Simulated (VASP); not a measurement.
# LiNbO3 (R3) in VASP: notebook

The runs below take LiNbO3 through single point, with PBE.

Program: VASP 6.6.1. These are calculated values, not measurements. Logs are shortened: lines on timing, memory, paths and dates and some standing lists are left out, and cuts for length are marked.

### Step 1. The cell of the first run

The structure is trigonal, space group R3 (No. 146). The conventional cell has a = 5.190 Å, b = 5.190 Å, c = 46.033 Å, α = 90.00°, β = 90.00°, γ = 120.00°. Within 2.8 Å of Li (site symmetry 3) lie 6 O at 2.08 to 2.27 Å. Within 2.8 Å of Li (site symmetry 3) lie 6 O at 2.08 to 2.27 Å. Li (site symmetry 3) has 6 O at 2.08 to 2.27 Å within 2.8 Å. Li (site symmetry 3) has 3 O at 2.08 Å within 2.8 Å. Within 2.5 Å of Nb (site symmetry 3) lie 6 O at 1.88 to 2.16 Å. Within 2.5 Å of Nb (site symmetry 3) lie 6 O at 1.88 to 2.16 Å. Nb (site symmetry 3) has 3 O at 2.16 Å within 2.9 Å. Nb (site symmetry 3) has 6 O at 1.88 to 2.16 Å within 2.5 Å.

### Step 2. Single point, PBE (the distance across one plane changed)

File INCAR:

```
SYSTEM = LiNbO3
PREC     = Accurate       ! precision mode
ENCUT    = 520            ! plane-wave cutoff, eV
EDIFF    = 1E-6           ! SCF threshold, eV
ISMEAR   = 0              ! smearing method
SIGMA    = 0.05           ! smearing width, eV
LREAL    = Auto         
LASPH    = .TRUE.         ! aspherical terms in the spheres
NELM     = 80             ! most SCF steps
ALGO     = Normal         ! electronic algorithm
ISIF     = 2              ! what is computed and relaxed
LWAVE    = .FALSE.        ! write WAVECAR
LCHARG   = .TRUE.         ! write CHGCAR
GGA      = PE             ! functional
LELF     = .TRUE.         ! ELF
LVHAR    = .TRUE.       
NBANDS   = 84             ! bands
ISYM     = 0            
LUSENCCL = .FALSE.
```

File KPOINTS:

```
regular mesh
0
G
  5 5 3
  0 0 0
```

File POSCAR:

```
LiNbO3
1.0
   -5.1896854048      0.0000000000      0.0000000000
   -2.5948427024     -4.4943993982      0.0000000000
   -2.5948427024     -1.4981331327     15.3443622691
Li Nb O
4 4 12
Direct
    0.4406152217      0.4406152217      0.3804543348
    0.8754447062      0.8754447062      0.0759658815
    0.1580299639      0.1580299639      0.2282101082
    0.7232004795      0.7232004795      0.5326985615
    0.5262398894      0.5262398894      0.1235803317
    1.0914104050      1.0914104050      0.4280687851
    0.3739956628      0.3739956628      0.5803130117
    0.8088251472      0.8088251472      0.2758245584
    0.3670522695      0.7301517473      0.4854216803
    0.8018817540      0.1649812318      0.1809332270
    0.1196743028      0.3670522695      0.4854216803
    0.5545037873      0.8018817540      0.1809332270
    0.7301517473      0.1196743028      0.4854216803
    0.1649812318      0.5545037873      0.1809332270
    0.5192964962      0.2719185295      0.0286890003
    0.0844670118      0.8370890451      0.3331774536
    0.2719185295      0.8823959740      0.0286890003
    0.8370890451      0.4475664896      0.3331774536
    0.8823959740      0.5192964962      0.0286890003
    0.4475664896      0.0844670118      0.3331774536
```

Potentials or basis: VASP PAW PBE potentials, release 64 (Li_sv, Nb_sv, O).

Started as:

```console
> cat potpaw_PBE.64/Li_sv/POTCAR potpaw_PBE.64/Nb_sv/POTCAR potpaw_PBE.64/O/POTCAR > POTCAR
> mpirun -np 1 vasp_std > vasp.out
```

OUTCAR:

```text
SYSTEM = LiNbO3
   PREC = Accurate
   ENCUT = 520
   EDIFF = 1E-6
   ISMEAR = 0
   LREAL = Auto
   LASPH = .TRUE.
   NELM = 80
   ISIF = 2
   GGA = PE
   ISYM = 0

 ion  position               nearest neighbor table
   1  0.441  0.441  0.380-  20 2.08  16 2.08  18 2.08   9 2.27  11 2.27  13 2.27
   2  0.875  0.875  0.076-  17 2.08  15 2.08  19 2.08  10 2.27  12 2.27  14 2.27
   3  0.158  0.158  0.228-  10 2.08  12 2.08  14 2.08  16 2.27  18 2.27  20 2.27
   4  0.723  0.723  0.533-  13 2.08  11 2.08   9 2.08
   5  0.526  0.526  0.124-  14 1.88  10 1.88  12 1.88  15 2.16  17 2.16  19 2.16
   6  0.091  0.091  0.428-  11 1.88   9 1.88  13 1.88  16 2.16  20 2.16  18 2.16
   7  0.374  0.374  0.580-   9 2.16  13 2.16  11 2.16
   8  0.809  0.809  0.276-  18 1.88  20 1.88  16 1.88  12 2.16  14 2.16  10 2.16
   9  0.367  0.730  0.485-   6 1.88   4 2.08   7 2.16   1 2.27
  10  0.802  0.165  0.181-   5 1.88   3 2.08   8 2.16   2 2.27
  11  0.120  0.367  0.485-   6 1.88   4 2.08   7 2.16   1 2.27
  12  0.555  0.802  0.181-   5 1.88   3 2.08   8 2.16   2 2.27
  13  0.730  0.120  0.485-   6 1.88   4 2.08   7 2.16   1 2.27
  14  0.165  0.555  0.181-   5 1.88   3 2.08   8 2.16   2 2.27
  15  0.519  0.272  0.029-   2 2.08   5 2.16
  16  0.084  0.837  0.333-   8 1.88   1 2.08   6 2.16   3 2.27
  17  0.272  0.882  0.029-   2 2.08   5 2.16
  18  0.837  0.448  0.333-   8 1.88   1 2.08   6 2.16   3 2.27
  19  0.882  0.519  0.029-   2 2.08   5 2.16
  20  0.448  0.084  0.333-   8 1.88   1 2.08   6 2.16   3 2.27

IMPORTANT INFORMATION: All symmetrisations will be switched off!
NOSYMM: (Re-)initialisation of all symmetry stuff for point group C_1.

----------------------------------------------------------------------------------------

                                     Primitive cell

  volume of cell :     357.8999

  direct lattice vectors                    reciprocal lattice vectors
    -5.189685405  0.000000000  0.000000000    -0.192689907  0.111249570 -0.021723505
    -2.594842702 -4.494399398  0.000000000    -0.000000000 -0.222499140 -0.021723505
    -2.594842702 -1.498133133 15.344362269     0.000000000  0.000000000  0.065170516

  length of vectors
     5.189685405  5.189685405 15.634163392     0.223557102  0.223557102  0.065170516

  position of ions in fractional coordinates (direct lattice)
     0.440615222  0.440615222  0.380454335
     0.875444706  0.875444706  0.075965881
     0.158029964  0.158029964  0.228210108
     0.723200480  0.723200480  0.532698561
     0.526239889  0.526239889  0.123580332
     0.091410405  0.091410405  0.428068785
[... 12 lines left out ...]
     0.882395974  0.519296496  0.028689000
     0.447566490  0.084467012  0.333177454

  ion indices of the primitive-cell ions
   primitive index   ion index
                 1           1
                 2           2
                 3           3
                 4           4
                 5           5
                 6           6
[... 12 lines left out ...]
                19          19
                20          20

----------------------------------------------------------------------------------------

 KPOINTS: regular mesh

Automatic generation of k-mesh.
 Grid dimensions read from file:
 generate k-points for:    5    5    3

 Generating k-lattice:

  Cartesian coordinates                     Fractional coordinates (reciprocal lattice)
    -0.038537981  0.022249914 -0.004344701     0.200000000  0.000000000  0.000000000
    -0.000000000 -0.044499828 -0.004344701     0.000000000  0.200000000  0.000000000
     0.000000000  0.000000000  0.021723505     0.000000000  0.000000000  0.333333333

  Length of vectors
     0.044711420  0.044711420  0.021723505

  Shift w.r.t. Gamma in fractional coordinates (k-lattice)
     0.000000000  0.000000000  0.000000000

 -----------------------------------------------------------------------------
|                                                                             |
|           W    W    AA    RRRRR   N    N  II  N    N   GGGG   !!!           |
[... 32 lines left out ...]
   LHFCALC =     F    Hartree Fock is set to
   AEXX    =    0.0000 exact exchange contribution
   IVDW    =     0    specifies the selected vdW correction
   LEPSILON=     F    determine dielectric tensor
   LRPA    =     F    only Hartree local field effects (RPA)
 non-spin polarized calculation
 Gauss-broadening in eV      SIGMA  =   0.05
  energy-cutoff  :      520.00
  volume of cell :      357.90
 maximum number of plane-waves:      9696
   NGX = 19   NGY = 19   NGZ = 59

 number of electron     136.0000000 magnetization

 Free energy of the ion-electron system (eV)
  ---------------------------------------------------
  ext. energy  EPLUGINS =         0.00000000
  ---------------------------------------------------
  free energy    TOTEN  =      -141.11523048 eV

  energy without entropy =     -141.07156639  energy(sigma->0) =     -141.09339843

 E-fermi :   0.8186     XC(G=0):  -7.6439

 val. band max:        0.8185702120   @ k =   0.2000   0.4000   0.0000
 cond. band min:       0.8186502990   @ k =  -0.2000   0.2000   0.0000
 fundamental gap:      0.0000800869
 Fermi energy:         0.8186267055

 k-point     1 :       0.0000    0.0000    0.0000
  band No.  band energies     occupation
      1     -55.6420      2.00000
      2     -55.5734      2.00000
      3     -54.7806      2.00000
      4     -53.6559      2.00000
      5     -45.0854      2.00000
      6     -43.8847      2.00000
[... 72 lines left out ...]
     79       4.1116      0.00000
     80       4.1116      0.00000

 k-point     2 :       0.2000    0.0000    0.0000
  band No.  band energies     occupation
      1     -55.6419      2.00000
      2     -55.5735      2.00000
      3     -54.7805      2.00000
      4     -53.6559      2.00000
      5     -45.0854      2.00000
      6     -43.8847      2.00000
[... 72 lines left out ...]
     79       4.0807      0.00000
     80       4.0990      0.00000
[... 1741 lines left out ...]
     79       4.0583      0.00000
     80       4.1283      0.00000

 k-point    24 :       0.0000    0.4000    0.3333
  band No.  band energies     occupation
      1     -55.6418      2.00000
      2     -55.5736      2.00000
      3     -54.7805      2.00000
      4     -53.6558      2.00000
      5     -45.0854      2.00000
      6     -43.8847      2.00000
[... 72 lines left out ...]
     79       4.0639      0.00000
     80       4.1099      0.00000

 [... further k-points ...]

 [bands above 80 left out]

------------------------ aborting loop because EDIFF is reached ----------------------------------------

  FORCE on cell =-STRESS in cart. coord.  units (eV):
  Direction    XX          YY          ZZ          XY          YZ          ZX
  --------------------------------------------------------------------------------------
  -------------------------------------------------------------------------------------
  Total       -5.0780885     -5.0758042     -8.8579610      0.0006027     -0.0019138      0.0002830
  in kB      -22.7326104    -22.7223843    -39.6536167      0.0026982     -0.0085674      0.0012670
  external PRESSURE =     -28.3695371 kB  Pullay stress =       0.0000000 kB

 VOLUME and BASIS-vectors are now :
 -----------------------------------------------------------------------------
  energy-cutoff  :      520.00
  volume of cell :      357.90
      direct lattice vectors                 reciprocal lattice vectors
    -5.189685405  0.000000000  0.000000000    -0.192689907  0.111249570 -0.021723505
    -2.594842702 -4.494399398  0.000000000    -0.000000000 -0.222499140 -0.021723505
    -2.594842702 -1.498133133 15.344362269     0.000000000  0.000000000  0.065170516

 POSITION                                       TOTAL-FORCE (eV/Angst)
 -----------------------------------------------------------------------------------
     -4.41720     -2.55027      5.83783        -0.001466     -0.000794     -0.466617
     -7.01204     -4.04841      1.16565         0.000644      0.000453     -0.323404
     -1.82236     -1.05214      3.50174         0.001954      0.000991     -0.496191
     -7.01204     -4.04841      8.17392         0.000202      0.000100     -0.873508
     -4.41720     -2.55027      1.89626         0.000658      0.000940     -3.011625
     -1.82236     -1.05214      6.56844        -0.000621      0.000107     -3.788395
[... 12 lines left out ...]
     -6.00129     -2.37691      0.44021         1.306851      0.090023      0.466573
     -3.40645     -0.87877      5.11240         0.631963     -0.479169      1.208321
 -----------------------------------------------------------------------------------
    total drift:                                0.006983      0.004805      0.003322

  FREE ENERGIE OF THE ION-ELECTRON SYSTEM (eV)
  ---------------------------------------------------
  free  energy   TOTEN  =      -141.1152304774 eV

  energy  without entropy=     -141.0715663864  energy(sigma->0) =     -141.09339843
```

It took 16 min on 1 × NVIDIA H100 80GB with 1 thread of AMD EPYC 7R13 (Zen 3), shared host; peak memory 1.9 GiB.

What came out:

```
Free energy            : -141.1152 eV
Largest force          : 3.788 eV/Å
Band gap on the k mesh : zero (bands 68 and 69 overlap by 0.10 eV)
```

Forces in eV/Å, atoms in the order of the input:
```
Li  -0.001 -0.001 -0.467
Li   0.001  0.000 -0.323
Li   0.002  0.001 -0.496
Li   0.000  0.000 -0.874
Nb   0.001  0.001 -3.012
Nb  -0.001  0.000 -3.788
Nb  -0.001 -0.001 -3.340
Nb  -0.001 -0.001 -3.157
O   -0.028  1.498  2.208
O   -0.196  1.077  1.269
O   -1.282 -0.776  2.208
O   -0.835 -0.707  1.271
O    1.311 -0.723  2.206
O    1.030 -0.369  1.271
O   -0.575 -1.175  0.466
O   -0.727 -0.310  1.206
O   -0.731  1.086  0.467
O    0.096  0.787  1.208
O    1.307  0.090  0.467
O    0.632 -0.479  1.208
```

Caveat: the cell differs from its parent crystal (the distance across one plane changed); the cutoff is under 1.25 times the usual one of these potentials, so pressure, stress and relaxed cells hold a basis-set (Pulay) error; forces of over 1 eV/Å act on the atoms, so gaps and moduli don't describe the material at rest.

### Step 3. Single point, PBE (the distance across one plane changed)

File INCAR:

```
SYSTEM = LiNbO3
PREC = Accurate
ENCUT = 520
EDIFF = 1E-6
ISMEAR = 0
SIGMA = 0.05
LREAL = Auto
LASPH = .True.
NELM = 100
ALGO = Normal
ISIF = 2
LWAVE = .False.
LCHARG = .False.
GGA = PE
NBANDS = 84
ISYM = 0
LUSENCCL = .False.
```

File KPOINTS:

```
Automatic mesh
0
Gamma
  5 5 3
  0 0 0
```

File POSCAR:

```
LiNbO3
1.0
   -5.1896854048      0.0000000000      0.0000000000
   -2.5948427024     -4.4943993982      0.0000000000
   -2.5948427024     -1.4981331327     10.0943622691
Li Nb O
4 4 12
Direct
    0.3746580995      0.3746580995      0.5783257015
    0.8622749497      0.8622749497      0.1154751509
    0.1184665246      0.1184665246      0.3469004262
    0.6308496744      0.6308496744      0.8097509768
    0.5048154968      0.5048154968      0.1878535096
    1.0171986466      1.0171986466      0.6507040602
    0.2733902215      0.2733902215      0.8821293356
    0.7610070717      0.7610070717      0.4192787849
    0.2828975783      0.6459970561      0.7378857541
    0.7705144285      0.1336139063      0.2750352035
    0.0355196116      0.2828975783      0.7378857541
    0.5231364618      0.7705144285      0.2750352035
    0.6459970561      0.0355196116      0.7378857541
    0.1336139063      0.5231364618      0.2750352035
    0.5143228536      0.2669448869      0.0436099282
    0.0267060034      0.7793280367      0.5064604788
    0.2669448869      0.8774223314      0.0436099282
    0.7793280367      0.3898054812      0.5064604788
    0.8774223314      0.5143228536      0.0436099282
    0.3898054812      0.0267060034      0.5064604788
```

Potentials or basis: VASP PAW PBE potentials, release 64 (Li_sv, Nb_sv, O).

Started as:

```console
> cat potpaw_PBE.64/Li_sv/POTCAR potpaw_PBE.64/Nb_sv/POTCAR potpaw_PBE.64/O/POTCAR > POTCAR
> mpirun -np 1 vasp_std > vasp.out
```

Wall time 10 min (1 × NVIDIA H100 80GB with 1 thread of AMD EPYC 7R13 (Zen 3), shared host); peak memory 1.6 GiB.

It converged, with:

```
Free energy            : -154.1079 eV
Largest force          : 8.044 eV/Å
Band gap on the k mesh : 0.46 eV
```

Forces in eV/Å, atoms in the order of the input:
```
Li   0.001  0.001 -0.340
Li   0.000  0.001 -0.298
Li   0.000 -0.001 -0.456
Li  -0.002 -0.001  0.359
Nb   0.001  0.000 -3.189
Nb   0.000  0.000 -2.239
Nb   0.000  0.000  8.044
Nb   0.000  0.000 -2.463
O   -0.150  0.936  1.515
O   -0.083  0.700  0.900
O   -0.737 -0.596  1.516
O   -0.565 -0.422  0.901
O    0.887 -0.341  1.515
O    0.649 -0.275  0.900
O    1.500  0.121 -3.167
O   -0.592 -0.265  0.946
O   -0.644 -1.362 -3.164
O    0.069  0.640  0.945
O   -0.855  1.241 -3.168
O    0.521 -0.378  0.946
```

Levels at points of the mesh, in eV from the valence-band top:
```csv
k point,band 65,band 66,band 67,band 68,band 69,band 70,band 71,band 72
"(0.00, 0.00, 0.00)",-1.41,-1.11,0.00,0.00,0.46,0.46,1.00,1.87
```

Caveat: the cell differs from its parent crystal (the distance across one plane changed); the cutoff is under 1.25 times the usual one of these potentials, so pressure, stress and relaxed cells hold a basis-set (Pulay) error; an odd mesh through Γ misses points on the zone boundary, where band edges can lie; forces of over 1 eV/Å act on the atoms, so gaps and moduli don't describe the material at rest.

### Step 4. Single point, PBE (the distance across one plane changed)

File INCAR:

```
SYSTEM = LiNbO3
  PREC = Accurate
  ENCUT = 520
  EDIFF = 1E-6
  ISMEAR = 0
  SIGMA = 0.05
  LREAL = Auto
  LASPH = .TRUE.
  NELM = 100
  ALGO = Normal
  ISIF = 2
  LWAVE = .FALSE.
  LCHARG = .FALSE.
  GGA = PE
  ISYM = 0
  NBANDS = 84
  LUSENCCL = .FALSE.
```

File KPOINTS:

```
Automatic mesh
0
G
  5 5 3
  0 0 0
```

File POSCAR:

```
LiNbO3
1.0
   -5.1896854048      0.0000000000      0.0000000000
   -2.5948427024     -4.4943993982      0.0000000000
   -2.5948427024     -1.4981331327     10.3443622691
Li Nb O
4 4 12
Direct
    0.3793170439      0.3793170439      0.5643488684
    0.8632052080      0.8632052080      0.1126843759
    0.1212611260      0.1212611260      0.3385166221
    0.6373729618      0.6373729618      0.7901811146
    0.5063288292      0.5063288292      0.1833135123
    1.0224406651      1.0224406651      0.6349780048
    0.2804965830      0.2804965830      0.8608102510
    0.7643847472      0.7643847472      0.4091457585
    0.2888419253      0.6519414031      0.7200527129
    0.7727300895      0.1358295673      0.2683882204
    0.0414639586      0.2888419253      0.7200527129
    0.5253521228      0.7727300895      0.2683882204
    0.6519414031      0.0414639586      0.7200527129
    0.1358295673      0.5253521228      0.2683882204
    0.5146741716      0.2672962049      0.0425559742
    0.0307860074      0.7834080407      0.4942204667
    0.2672962049      0.8777736494      0.0425559742
    0.7834080407      0.3938854852      0.4942204667
    0.8777736494      0.5146741716      0.0425559742
    0.3938854852      0.0307860074      0.4942204667
```

Started as:

```console
> cat potpaw_PBE.64/Li_sv/POTCAR potpaw_PBE.64/Nb_sv/POTCAR potpaw_PBE.64/O/POTCAR > POTCAR
> mpirun -np 1 vasp_std > vasp.out
```

It took 12 min on 1 × NVIDIA H100 80GB with 1 thread of AMD EPYC 7R13 (Zen 3), shared host; peak memory 1.6 GiB.

Results (log left out):

```yaml
Free_energy: -151.2375 eV
Largest_force: 6.319 eV/Å
Band_gap_on_the_k_mesh: 0.10 eV (least direct gap 0.13 eV)
```

Forces on the atoms (eV/Å):
```
Li  -0.001 -0.001 -0.403
Li  -0.001  0.000 -0.324
Li   0.003  0.002 -0.504
Li   0.001  0.000  0.133
Nb   0.001  0.000 -3.523
Nb  -0.001  0.000 -2.817
Nb   0.000  0.000  6.319
Nb  -0.001  0.000 -2.876
O   -0.156  1.155  1.879
O   -0.117  0.838  1.063
O   -0.921 -0.712  1.880
O   -0.669 -0.518  1.061
O    1.078 -0.441  1.878
O    0.783 -0.320  1.061
O    0.820 -0.106 -2.718
O   -0.685 -0.293  1.109
O   -0.500 -0.658 -2.719
O    0.090  0.741  1.108
O   -0.321  0.763 -2.720
O    0.597 -0.448  1.111
```

Levels at points of the mesh, in eV from the valence-band top:
```csv
k point,band 66,band 67,band 68,band 69,band 70,band 71
"(0.00, 0.00, 0.00)",-1.08,-0.04,-0.04,0.12,0.12,0.49
```

Caveat: the cell differs from its parent crystal (the distance across one plane changed); the cutoff is under 1.25 times the usual one of these potentials, so pressure, stress and relaxed cells hold a basis-set (Pulay) error; an odd mesh through Γ misses points on the zone boundary, where band edges can lie; forces of over 1 eV/Å act on the atoms, so gaps and moduli don't describe the material at rest.

### Step 5. The runs side by side

| cell | gap on the mesh (eV) | largest force (eV/Å) |
| --- | --- | --- |
| a = 5.190, b = 5.190, c = 15.634 Å, angles 80.4, 80.4, 60.0°, 20 atoms | none | 3.79 |
| a = 5.190, b = 5.190, c = 10.530 Å, angles 75.7, 75.7, 60.0°, 20 atoms | 0.46 | 8.04 |
| a = 5.190, b = 5.190, c = 10.770 Å, angles 76.1, 76.1, 60.0°, 20 atoms | 0.10 | 6.32 |

Alike in all rows: task single point; level PBE; potentials or basis VASP PAW PBE potentials, release 64 (Li_sv, Nb_sv, O); no spin polarisation; k mesh 5 × 5 × 3; cutoff (eV) 520; smearing gaussian 0.05 eV.

Caveats: the cutoff is under 1.25 times the usual one of these potentials, so pressure, stress and relaxed cells hold a basis-set (Pulay) error; forces of over 1 eV/Å act on the atoms, so gaps and moduli don't describe the material at rest; an odd mesh through Γ misses points on the zone boundary, where band edges can lie (at least some runs).

Total energies depend on the potentials used, so only differences within one code and one set of settings carry meaning.
